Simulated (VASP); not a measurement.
# K (Im-3m) in VASP: relaxation of volume and atoms at fixed shape with r2SCAN

Aim: the relaxation of volume and atoms at fixed shape of K with r2SCAN.

Program: VASP 6.6.1. These are calculated values, not measurements. Logs are shortened: lines on timing, memory, paths and dates and some standing lists are left out, and cuts for length are marked.

### Step 1. The cell of the first run

Symmetry: Im-3m, No. 229, cubic system. Conventional cell: a = 5.225 Å, b = 5.225 Å, c = 5.225 Å, α = 90.00°, β = 90.00°, γ = 90.00°.

### Step 2. Relaxation of volume and atoms at fixed shape, r2SCAN

File POSCAR:

```
K
1.0
    4.5249830000      0.0000000000      0.0000000000
   -1.5083276194      4.2661949021      0.0000000000
   -1.5083276194     -2.1330973508      3.6946332206
K
1
Direct
    0.0000000000      0.0000000000      0.0000000000
```

File INCAR.step1:

```
SYSTEM = K
ALGO     = Normal         ! electronic algorithm
EDIFF    = 1E-5           ! SCF threshold, eV
EDIFFG   = -0.005         ! ionic threshold
ENCUT    = 550            ! plane-wave cutoff, eV
GGA      = PE             ! functional
GGA_COMPAT= .False.      
IBRION   = 2              ! ionic algorithm
ISIF     = 3              ! what is computed and relaxed
ISMEAR   = -1             ! smearing method
LASPH    = .True.         ! aspherical terms in the spheres
LCHARG   = .False.        ! write CHGCAR
LREAL    = .False.        ! projectors in reciprocal space
LWAVE    = .True.         ! write WAVECAR
NELM     = 120            ! most SCF steps
NELMIN   = 4            
NSW      = 100            ! ionic steps
PREC     = Accurate       ! precision mode
SIGMA    = 0.1            ! smearing width, eV
```

File INCAR.step2:

```
SYSTEM = K
ALGO     = Normal         ! electronic algorithm
EDIFF    = 1E-7           ! SCF threshold, eV
EDIFFG   = -0.03          ! ionic threshold
ENCUT    = 550            ! plane-wave cutoff, eV
GGA_COMPAT= .False.      
IBRION   = 2              ! ionic algorithm
ISIF     = 8              ! what is computed and relaxed
ISMEAR   = -1             ! smearing method
ISTART   = 1            
LASPH    = .True.         ! aspherical terms in the spheres
LCHARG   = .False.        ! write CHGCAR
LMIXTAU  = .True.       
LREAL    = .False.        ! projectors in reciprocal space
LWAVE    = .False.        ! write WAVECAR
METAGGA  = R2SCAN         ! meta-GGA
NELM     = 120            ! most SCF steps
NELMIN   = 4            
NSW      = 50             ! ionic steps
PREC     = Accurate       ! precision mode
SIGMA    = 0.1            ! smearing width, eV
```

File KPOINTS:

```
k-points
0
Gamma
  6 6 6
  0 0 0
```

Potentials or basis: VASP PAW PBE potentials, release 64 (K_sv).

Launch:

```bash
$ cat potpaw_PBE.64/K_sv/POTCAR > POTCAR
$ cp INCAR.step1 INCAR
$ mpirun -np 1 vasp_std > vasp.out
$ cp INCAR.step2 INCAR
$ mpirun -np 1 vasp_std > vasp.out
```

OUTCAR:

```text
SYSTEM = K
   EDIFF = 1E-7
   EDIFFG = -0.03
   ENCUT = 550
   IBRION = 2
   ISIF = 8
   ISMEAR = -1
   ISTART = 1
   LASPH = .True.
   LREAL = .False.
   METAGGA = R2SCAN
   NELM = 120
   NELMIN = 4
   NSW = 50
   PREC = Accurate

 ion  position               nearest neighbor table
   1  0.000  0.000  0.000-

  LATTYP: Found a body centered cubic cell.
 ALAT       =     5.2250003062

  Lattice vectors:

 A1 = (   4.5249830000,   0.0000000000,   0.0000000000)
 A2 = (  -1.5083276194,   4.2661949021,   0.0000000000)
 A3 = (  -1.5083276194,  -2.1330973508,   3.6946332206)

Analysis of symmetry for initial positions (statically):
=====================================================================
 Subroutine PRICEL returns:
 Original cell was already a primitive cell.

 Routine SETGRP: Setting up the symmetry group for a
 body centered cubic supercell.

 Subroutine GETGRP returns: Found 48 space group operations
 (whereof 48 operations were pure point group operations)
 out of a pool of 48 trial point group operations.

The static configuration has the point symmetry O_h .

Analysis of symmetry for dynamics (positions and initial velocities):
=====================================================================
 Subroutine PRICEL returns:
 Original cell was already a primitive cell.

 Routine SETGRP: Setting up the symmetry group for a
 body centered cubic supercell.

 Subroutine GETGRP returns: Found 48 space group operations
 (whereof 48 operations were pure point group operations)
 out of a pool of 48 trial point group operations.

The dynamic configuration has the point symmetry O_h .

 Subroutine INISYM returns: Found 48 space group operations
 (whereof 48 operations are pure point group operations),
 and found     1 'primitive' translations

----------------------------------------------------------------------------------------

                                     Primitive cell

  volume of cell :      71.3229

  direct lattice vectors                    reciprocal lattice vectors
     4.524983000  0.000000000  0.000000000     0.220995305  0.078133637  0.135331424
    -1.508327619  4.266194902  0.000000000     0.000000000  0.234400918  0.135331424
    -1.508327619 -2.133097351  3.694633221     0.000000000  0.000000000  0.270662862

  length of vectors
     4.524983000  4.524983000  4.524983000     0.270662862  0.270662862  0.270662862

  position of ions in fractional coordinates (direct lattice)
     0.000000000  0.000000000  0.000000000
[... 51 lines left out ...]
   total plane-waves  NPLWV =  46656
   dimension x,y,z NGX =    36 NGY =   36 NGZ =   36
   dimension x,y,z NGXF=    72 NGYF=   72 NGZF=   72
   ions per type =               1
   NGX,Y,Z   is equivalent  to a cutoff of  13.23, 13.23, 13.23 a.u.
   NGXF,Y,Z  is equivalent  to a cutoff of  26.45, 26.45, 26.45 a.u.
 SYSTEM =  K
   PREC   = accura    normal or accurate (medium, high low for compatibility)
   ISTART =      1    job   : 0-new  1-cont  2-samecut
   ICHARG =      0    charge: 1-file 2-atom 10-const
   ISPIN  =      1    spin polarized calculation?
   LNONCOLLINEAR =      F non collinear calculations
   LSORBIT =      F    spin-orbit coupling
   LASPH  =      T    aspherical Exc in radial PAW
   ENCUT  =  550.0 eV  40.42 Ry    6.36 a.u.   8.65  8.65  8.65*2*pi/ulx,y,z
   NELM   =    120;   NELMIN=  4; NELMDL=  0     # of ELM steps
   EDIFF  = 0.1E-06   stopping-criterion for ELM
   LREAL  =      F    real-space projection
   EDIFFG = -.3E-01   stopping-criterion for IOM
   NSW    =     50    number of steps for IOM
   IBRION =      2    ionic relax: 0-MD 1-quasi-New 2-CG
   NFREE  =      1    steps in history (QN), initial steepest desc. (CG)
   ISIF   =      8    stress and relaxation
   ISYM   =      2    0-nonsym 1-usesym 2-fastsym
   POTIM  = 0.5000    time-step for ionic-motion
   TEBEG  =    0.0;   TEEND  =   0.0 temperature during run
   PSTRESS=    0.0 pullay stress
   NELECT =       9.0000    total number of electrons
   NUPDOWN=      -1.0000    fix difference up-down
   EMIN   =  10.00;   EMAX   =-10.00  energy-range for DOS
   EFERMI =   0.00;   METHOD = LEGACY
   ISMEAR =    -1;   SIGMA  =   0.10  broadening in eV -4-tet -1-fermi 0-gaus
   EFERMI_NEDOS =   21; number of points for ismear=-14 and -15
   IALGO  =     38    algorithm
   IMIX   =      4    mixing-type and parameters
     AMIX     =   0.40;   BMIX     =  1.00
     AMIX_MAG =   1.60;   BMIX_MAG =  1.00
  volume/ion in A,a.u.               =      71.32       481.31
  Fermi-wavevector in a.u.,A,eV,Ry     =   0.821131  1.551713  9.173821  0.674257
  Thomas-Fermi vector in A             =   1.932236
   LORBIT       =      0    0 simple, 1 ext, 2 COOP (PROOUT), +10 PAW based schemes
   METAGGA = R2SCAN    functional components
   LHFCALC =     F    Hartree Fock is set to
   AEXX    =    0.0000 exact exchange contribution
   IVDW    =     0    specifies the selected vdW correction
   LEPSILON=     F    determine dielectric tensor
   LRPA    =     F    only Hartree local field effects (RPA)
 conjugate gradient relaxation of ions
 non-spin polarized calculation
  energy-cutoff  :      550.00
  volume of cell :       71.32
 maximum number of plane-waves:      2100
 NGX is ok and might be reduce to    36

--------------------------------------- Ionic step        1  -------------------------------------------

 number of electron       9.0000000 magnetization

 Free energy of the ion-electron system (eV)
  ---------------------------------------------------
  ext. energy  EPLUGINS =         0.00000000
  ---------------------------------------------------
  free energy    TOTEN  =        -6.01058980 eV

  energy without entropy =       -5.97623761  energy(sigma->0) =       -5.99341371

 E-fermi :   0.0139     XC(G=0):  -5.9853

 val. band max:       -0.2646173431   @ k =   0.1667   0.1667   0.1667
 cond. band min:       0.0382335539   @ k =   0.3333   0.1667   0.0000
 fundamental gap:      0.3028508971
 Fermi energy:         0.0139262017

 k-point     1 :       0.0000    0.0000    0.0000
  band No.  band energies     occupation
      1     -33.6314      2.00000
      2     -16.3011      2.00000
      3     -16.3011      2.00000
      4     -16.3011      2.00000
      5      -2.3421      2.00000
      6       4.7896      0.00000
      7       4.7896      0.00000
      8       4.7896      0.00000
[... 232 lines left out ...]
--------------------------------------- Ionic step        3  -------------------------------------------

 number of electron       9.0000000 magnetization

 Free energy of the ion-electron system (eV)
  ---------------------------------------------------
  ext. energy  EPLUGINS =         0.00000000
  ---------------------------------------------------
  free energy    TOTEN  =        -6.01520264 eV

  energy without entropy =       -5.98056944  energy(sigma->0) =       -5.99788604

 E-fermi :  -0.1503     XC(G=0):  -5.7983

 val. band max:       -0.4201958227   @ k =   0.1667   0.1667   0.1667
 cond. band min:      -0.1263196069   @ k =   0.3333   0.1667   0.0000
 fundamental gap:      0.2938762158
 Fermi energy:        -0.1503160874

 k-point     1 :       0.0000    0.0000    0.0000
  band No.  band energies     occupation
      1     -33.8415      2.00000
      2     -16.5155      2.00000
      3     -16.5155      2.00000
      4     -16.5155      2.00000
      5      -2.3999      2.00000
      6       4.5530      0.00000
      7       4.5530      0.00000
      8       4.5530      0.00000
[... 191 lines left out ...]
  FREE ENERGIE OF THE ION-ELECTRON SYSTEM (eV)
  ---------------------------------------------------
  free  energy   TOTEN  =        -6.0152026383 eV

  energy  without entropy=       -5.9805694363  energy(sigma->0) =       -5.99788604

 reached required accuracy - stopping structural energy minimisation
```

Wall time 3.4 min (1 thread of Intel Xeon 8481C, shared host); peak memory 0.22 GiB.

Results:

* Free energy: -6.0152 eV
* Relaxed volume: 76.82 Å³/atom
* Relaxed cell: a = 4.638 Å, b = 4.638 Å, c = 4.638 Å, α = 109.47°, β = 109.47°, γ = 109.47°
* Space group after relaxing (to 0.1 Å): Im-3m (No. 229)
* Energy gained by relaxing: 4.6 meV/atom
* Ionic steps: 3
* Pressure after relaxing: 0.0 GPa
* Band gap on the k mesh: zero (an odd number of electrons rules out a gap without spin polarisation)

The path:
```
step  energy change (eV)  largest force (eV/Å)  pressure (GPa)  volume (Å³)
   1              0.0000                0.0000            0.29        71.32
   2             -0.0021                0.0000            0.22        72.67
   3             -0.0046                0.0000            0.00        76.82
```

Final structure:
```xyz
1
Lattice="4.6383 0.0000 0.0000 -1.5461 4.3730 0.0000 -1.5461 -2.1865 3.7871" Properties=species:S:1:pos:R:3 pbc="T T T"
K     0.0000    0.0000    0.0000
```

Caveat: the PAW data sets were made with another functional, which shifts forces and pressure a little.

The gap in the log of VASP goes by the Fermi energy; the results here count the filled bands.